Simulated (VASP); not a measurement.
# Ir (Fm-3m) in VASP: notebook

Runs on Ir. Level: PBEsol. Tasks: single point, relaxation of cell and atoms.

Program: VASP 6.6.1. These are calculated values, not measurements. Logs are shortened: lines on timing, memory, paths and dates and some standing lists are left out, and cuts for length are marked.

### Step 1. The cell of the first run

Symmetry: Fm-3m, No. 225, cubic system. The conventional cell has a = 3.802 Å, b = 3.802 Å, c = 3.802 Å, α = 90.00°, β = 90.00°, γ = 90.00°. Ir (site symmetry m-3m) has 12 Ir at 2.69 Å within 3.5 Å.

### Step 2. Single point, PBEsol

INCAR

```
SYSTEM = Ir
  PREC = Accurate
  ENCUT = 500
  EDIFF = 1E-6
  ISMEAR = 0
  SIGMA = 0.1
  LREAL = .False.
  LASPH = .True.
  NELM = 120
  ALGO = Normal
  ISIF = 2
  LWAVE = .False.
  LCHARG = .False.
  GGA = PS
  NBANDS = 10
  GGA_COMPAT = .False.
```

KPOINTS

```
Automatic mesh
0
Gamma
  8 8 8
  0 0 0
```

POSCAR

```
Ir
1.0
    0.0000000000      1.9010231718      1.9010231718
    1.9010231718      0.0000000000      1.9010231718
    1.9010231718      1.9010231718      0.0000000000
Ir
1
Direct
    0.0000000000      0.0000000000      0.0000000000
```

Potentials or basis: VASP PAW PBE potentials, release 64 (Ir).

Command:

```console
> cat potpaw_PBE.64/Ir/POTCAR > POTCAR
> mpirun -np 1 vasp_std > vasp.out
```

OUTCAR:

```text
SYSTEM = Ir
   PREC = Accurate
   ENCUT = 500
   EDIFF = 1E-6
   ISMEAR = 0
   LREAL = .False.
   LASPH = .True.
   NELM = 120
   ISIF = 2
   GGA = PS

 ion  position               nearest neighbor table
   1  0.000  0.000  0.000-

  LATTYP: Found a face centered cubic cell.
 ALAT       =     3.8020463436

  Lattice vectors:

 A1 = (   0.0000000000,   1.9010231718,   1.9010231718)
 A2 = (   1.9010231718,   0.0000000000,   1.9010231718)
 A3 = (   1.9010231718,   1.9010231718,   0.0000000000)

Analysis of symmetry for initial positions (statically):
=====================================================================
 Subroutine PRICEL returns:
 Original cell was already a primitive cell.

 Routine SETGRP: Setting up the symmetry group for a
 face centered cubic supercell.

 Subroutine GETGRP returns: Found 48 space group operations
 (whereof 48 operations were pure point group operations)
 out of a pool of 48 trial point group operations.

The static configuration has the point symmetry O_h .

Analysis of symmetry for dynamics (positions and initial velocities):
=====================================================================
 Subroutine PRICEL returns:
 Original cell was already a primitive cell.

 Routine SETGRP: Setting up the symmetry group for a
 face centered cubic supercell.

 Subroutine GETGRP returns: Found 48 space group operations
 (whereof 48 operations were pure point group operations)
 out of a pool of 48 trial point group operations.

The dynamic configuration has the point symmetry O_h .

 Subroutine INISYM returns: Found 48 space group operations
 (whereof 48 operations are pure point group operations),
 and found     1 'primitive' translations

----------------------------------------------------------------------------------------

                                     Primitive cell

  volume of cell :      13.7402

  direct lattice vectors                    reciprocal lattice vectors
     0.000000000  1.901023172  1.901023172    -0.263016257  0.263016257  0.263016257
     1.901023172  0.000000000  1.901023172     0.263016257 -0.263016257  0.263016257
     1.901023172  1.901023172  0.000000000     0.263016257  0.263016257 -0.263016257

  length of vectors
     2.688452752  2.688452752  2.688452752     0.455557521  0.455557521  0.455557521

  position of ions in fractional coordinates (direct lattice)
     0.000000000  0.000000000  0.000000000

  ion indices of the primitive-cell ions
   primitive index   ion index
[... 72 lines left out ...]
   NELM   =    120;   NELMIN=  2; NELMDL= -5     # of ELM steps
   EDIFF  = 0.1E-05   stopping-criterion for ELM
   LREAL  =      F    real-space projection
   EDIFFG = 0.1E-04   stopping-criterion for IOM
   NSW    =      0    number of steps for IOM
   IBRION =     -1    ionic relax: 0-MD 1-quasi-New 2-CG
   NFREE  =      0    steps in history (QN), initial steepest desc. (CG)
   ISIF   =      2    stress and relaxation
   ISYM   =      2    0-nonsym 1-usesym 2-fastsym
   POTIM  = 0.5000    time-step for ionic-motion
   TEBEG  =    0.0;   TEEND  =   0.0 temperature during run
   PSTRESS=    0.0 pullay stress
   NELECT =       9.0000    total number of electrons
   NUPDOWN=      -1.0000    fix difference up-down
   EMIN   =  10.00;   EMAX   =-10.00  energy-range for DOS
   EFERMI =   0.00;   METHOD = LEGACY
   ISMEAR =     0;   SIGMA  =   0.10  broadening in eV -4-tet -1-fermi 0-gaus
   EFERMI_NEDOS =   21; number of points for ismear=-14 and -15
   IALGO  =     38    algorithm
   IMIX   =      4    mixing-type and parameters
     AMIX     =   0.40;   BMIX     =  1.00
     AMIX_MAG =   1.60;   BMIX_MAG =  1.00
  volume/ion in A,a.u.               =      13.74        92.72
  Fermi-wavevector in a.u.,A,eV,Ry     =   1.421756  2.686728 27.502664  2.021389
  Thomas-Fermi vector in A             =   2.542532
   LORBIT       =      0    0 simple, 1 ext, 2 COOP (PROOUT), +10 PAW based schemes
   GGA     = PS    functional components
   LHFCALC =     F    Hartree Fock is set to
   AEXX    =    0.0000 exact exchange contribution
   IVDW    =     0    specifies the selected vdW correction
   LEPSILON=     F    determine dielectric tensor
   LRPA    =     F    only Hartree local field effects (RPA)
 non-spin polarized calculation
 Gauss-broadening in eV      SIGMA  =   0.10
  energy-cutoff  :      500.00
  volume of cell :       13.74
 maximum number of plane-waves:       360
   NGX =  9   NGY =  9   NGZ =  9

 number of electron       9.0000001 magnetization

 Free energy of the ion-electron system (eV)
  ---------------------------------------------------
  ext. energy  EPLUGINS =         0.00000000
  ---------------------------------------------------
  free energy    TOTEN  =        -9.73195707 eV

  energy without entropy =       -9.72314203  energy(sigma->0) =       -9.72754955

 E-fermi :  10.8199     XC(G=0): -14.2727

 val. band max:       10.7767965135   @ k =  -0.3750   0.1250   0.0000
 cond. band min:      10.8437181894   @ k =  -0.3750   0.2500   0.0000
 fundamental gap:      0.0669216759
 Fermi energy:        10.8198936323

 k-point     1 :       0.0000    0.0000    0.0000
  band No.  band energies     occupation
      1      -0.7489      2.00000
      2       6.6787      2.00000
      3       6.6787      2.00000
      4       6.6787      2.00000
      5       9.5386      2.00000
      6       9.5386      2.00000
      7      25.0021      0.00000
      8      30.7762      0.00000
      9      30.7762      0.00000
     10      30.7762      0.00000
[... 287 lines left out ...]
 k-point    24 :      -0.3750    0.2500    0.1250
  band No.  band energies     occupation
      1       3.8317      2.00000
      2       5.2685      2.00000
      3       6.9681      2.00000
      4       8.0572      2.00000
      5      11.3780      0.00000
      6      16.0593      0.00000
      7      17.6384      0.00000
      8      26.6800      0.00000
      9      26.9854      0.00000
     10      30.7977      0.00000

 [... further k-points ...]
[... 5 lines left out ...]
  --------------------------------------------------------------------------------------
  -------------------------------------------------------------------------------------
  Total        1.0114935      1.0114935      1.0114935      0.0000000     -0.0000000     -0.0000000
  in kB      117.9455205    117.9455205    117.9455205      0.0000000     -0.0000000     -0.0000000
  external PRESSURE =     117.9455205 kB  Pullay stress =       0.0000000 kB

 VOLUME and BASIS-vectors are now :
 -----------------------------------------------------------------------------
  energy-cutoff  :      500.00
  volume of cell :       13.74
      direct lattice vectors                 reciprocal lattice vectors
     0.000000000  1.901023172  1.901023172    -0.263016257  0.263016257  0.263016257
     1.901023172  0.000000000  1.901023172     0.263016257 -0.263016257  0.263016257
     1.901023172  1.901023172  0.000000000     0.263016257  0.263016257 -0.263016257

 POSITION                                       TOTAL-FORCE (eV/Angst)
 -----------------------------------------------------------------------------------
      0.00000      0.00000      0.00000         0.000000      0.000000     -0.000000
 -----------------------------------------------------------------------------------
    total drift:                               -0.000000     -0.000000     -0.000000

  FREE ENERGIE OF THE ION-ELECTRON SYSTEM (eV)
  ---------------------------------------------------
  free  energy   TOTEN  =        -9.7319570698 eV

  energy  without entropy=       -9.7231420308  energy(sigma->0) =       -9.72754955
```

OSZICAR:

```text
N       E                     dE             d eps       ncg     rms          rms(c)
DAV:   1     0.467743521933E+02    0.46774E+02   -0.43164E+03   580   0.791E+02
DAV:   2    -0.940757471791E+01   -0.56182E+02   -0.53444E+02   598   0.200E+02
DAV:   3    -0.103408307743E+02   -0.93326E+00   -0.91704E+00   688   0.294E+01
DAV:   4    -0.103489934017E+02   -0.81626E-02   -0.81616E-02   650   0.260E+00
DAV:   5    -0.103491496926E+02   -0.15629E-03   -0.15629E-03   668   0.341E-01    0.173E+01
DAV:   6    -0.983752315973E+01    0.51163E+00   -0.84343E-01   642   0.113E+01    0.708E+00
DAV:   7    -0.973917726907E+01    0.98346E-01   -0.27565E-01   676   0.585E+00    0.154E+00
DAV:   8    -0.973558511247E+01    0.35922E-02   -0.21155E-03   626   0.497E-01    0.106E+00
DAV:   9    -0.973195622153E+01    0.36289E-02   -0.22269E-03   644   0.686E-01    0.278E-02
DAV:  10    -0.973195534656E+01    0.87496E-06   -0.10969E-05   836   0.335E-02    0.127E-02
DAV:  11    -0.973195708527E+01   -0.17387E-05   -0.75947E-07   438   0.544E-03    0.460E-04
DAV:  12    -0.973195706982E+01    0.15451E-07   -0.22072E-08   318   0.163E-03
   1 F= -.97319571E+01 E0= -.97275496E+01  d E =-.881504E-02
```

stdout:

```text
POSCAR found type information on POSCAR Ir
 POSCAR found :  1 types and       1 ions
 scaLAPACK will be used
 -----------------------------------------------------------------------------
|                                                                             |
|                                                                             |
|     You enforced a specific xc type in the INCAR file but a different       |
|     I HOPE YOU KNOW WHAT YOU ARE DOING!                                     |
|                                                                             |
 -----------------------------------------------------------------------------

 LDA part: xc-table for (Slater+PW92), standard interpolation
 POSCAR, INCAR and KPOINTS ok, starting setup
 FFT: planning ... GRIDC
 FFT: planning ... GRID_SOFT
 FFT: planning ... GRID
 WAVECAR not read
 entering main loop
```

It took 4.5 s on 1 thread of AMD EPYC (Zen 4), shared host; peak memory 0.1 GiB.

Results:

```
Free energy            : -9.7320 eV
Pressure               : 11.8 GPa
Band gap on the k mesh : zero (an odd number of electrons rules out a gap without spin polarisation)
```

Caveat: the cell stands under pressure; the PAW data sets were made with another functional, which shifts forces and pressure a little; spin-orbit coupling is left out, which moves the levels of the heavy elements.

### Step 3. Relaxation of cell and atoms, PBEsol

INCAR

```
SYSTEM = Ir
PREC     = Accurate       ! precision mode
ENCUT    = 500            ! plane-wave cutoff, eV
EDIFF    = 1E-7           ! SCF threshold, eV
ISMEAR   = 0              ! smearing method
SIGMA    = 0.1            ! smearing width, eV
LREAL    = .False.        ! projectors in reciprocal space
LASPH    = .True.         ! aspherical terms in the spheres
NELM     = 120            ! most SCF steps
ALGO     = Normal         ! electronic algorithm
ISIF     = 3              ! what is computed and relaxed
LWAVE    = .False.        ! write WAVECAR
LCHARG   = .False.        ! write CHGCAR
GGA      = PS             ! functional
IBRION   = 2              ! ionic algorithm
NSW      = 100            ! ionic steps
EDIFFG   = -0.05          ! ionic threshold
GGA_COMPAT= .False.      
NELMIN   = 4
```

KPOINTS is that of step 2.

POSCAR is that of step 2.

Potentials or basis: VASP PAW PBE potentials, release 64 (Ir).

Command:

```console
> cat potpaw_PBE.64/Ir/POTCAR > POTCAR
> mpirun -np 1 vasp_std > vasp.out
```

OUTCAR:

```text
SYSTEM = Ir
   PREC = Accurate
   ENCUT = 500
   EDIFF = 1E-7
   ISMEAR = 0
   LREAL = .False.
   LASPH = .True.
   NELM = 120
   ISIF = 3
   GGA = PS
   IBRION = 2
   NSW = 100
   EDIFFG = -0.05
   NELMIN = 4

 ion  position               nearest neighbor table
   1  0.000  0.000  0.000-

  LATTYP: Found a face centered cubic cell.
 ALAT       =     3.8020463436

  Lattice vectors:

 A1 = (   0.0000000000,   1.9010231718,   1.9010231718)
 A2 = (   1.9010231718,   0.0000000000,   1.9010231718)
 A3 = (   1.9010231718,   1.9010231718,   0.0000000000)

Analysis of symmetry for initial positions (statically):
=====================================================================
 Subroutine PRICEL returns:
 Original cell was already a primitive cell.

 Routine SETGRP: Setting up the symmetry group for a
[... 208 lines left out ...]
 fundamental gap:      0.0517831952
 Fermi energy:         8.4101625977

 k-point     1 :       0.0000    0.0000    0.0000
  band No.  band energies     occupation
      1      -1.6259      2.00000
      2       5.0953      2.00000
      3       5.0953      2.00000
      4       5.0953      2.00000
      5       7.3719      2.00000
      6       7.3719      2.00000
      7      22.8461      0.00000
      8      27.7737      0.00000
[... 322 lines left out ...]
--------------------------------------- Ionic step        4  -------------------------------------------

 number of electron       9.0000000 magnetization

 Free energy of the ion-electron system (eV)
  ---------------------------------------------------
  ext. energy  EPLUGINS =         0.00000000
  ---------------------------------------------------
  free energy    TOTEN  =        -9.74609008 eV

  energy without entropy =       -9.73694420  energy(sigma->0) =       -9.74151714

 E-fermi :  10.3122     XC(G=0): -14.1051

 val. band max:       10.2702369941   @ k =  -0.3750   0.1250   0.0000
 cond. band min:      10.3339107508   @ k =  -0.3750   0.2500   0.0000
 fundamental gap:      0.0636737567
 Fermi energy:        10.3122159863

 k-point     1 :       0.0000    0.0000    0.0000
  band No.  band energies     occupation
      1      -0.9402      2.00000
      2       6.3490      2.00000
      3       6.3490      2.00000
      4       6.3490      2.00000
      5       9.0828      2.00000
      6       9.0828      2.00000
      7      24.5603      0.00000
      8      30.1612      0.00000
[... 281 lines left out ...]
  FREE ENERGIE OF THE ION-ELECTRON SYSTEM (eV)
  ---------------------------------------------------
  free  energy   TOTEN  =        -9.7460900772 eV

  energy  without entropy=       -9.7369441966  energy(sigma->0) =       -9.74151714

 reached required accuracy - stopping structural energy minimisation
```

It took 9 s on 1 thread of Intel Xeon 8481C, shared host; peak memory 0.14 GiB.

Results:

```
Free energy                           : -9.7461 eV
Relaxed volume                        : 14.14 Å³/atom
Relaxed cell                          : a = 2.714 Å, b = 2.714 Å, c = 2.714 Å, α = 60.00°, β = 60.00°, γ = 60.00°
Space group after relaxing (to 0.1 Å) : Fm-3m (No. 225)
Energy gained by relaxing             : 14.1 meV/atom
Ionic steps                           : 4
Pressure after relaxing               : 0.0 GPa
Band gap on the k mesh                : zero (an odd number of electrons rules out a gap without spin polarisation)
```

The path:
```csv
step,energy change (eV),largest force (eV/Å),pressure (GPa),volume (Å³)
1,0.0000,0.0000,11.80,13.74
2,0.1844,0.0000,-32.92,15.85
3,-0.0141,0.0000,-0.59,14.16
4,-0.0141,0.0000,-0.03,14.14
```

Final structure:
```
CELL_PARAMETERS angstrom
0.00000 1.91916 1.91916
1.91916 0.00000 1.91916
1.91916 1.91916 0.00000
ATOMIC_POSITIONS crystal
Ir 0.00000 0.00000 0.00000
```

Caveat: the PAW data sets were made with another functional, which shifts forces and pressure a little; spin-orbit coupling is left out, which moves the levels of the heavy elements. Zero-point motion and thermal expansion aren't in these numbers.

The gap in the log of VASP goes by the Fermi energy; the results here count the filled bands.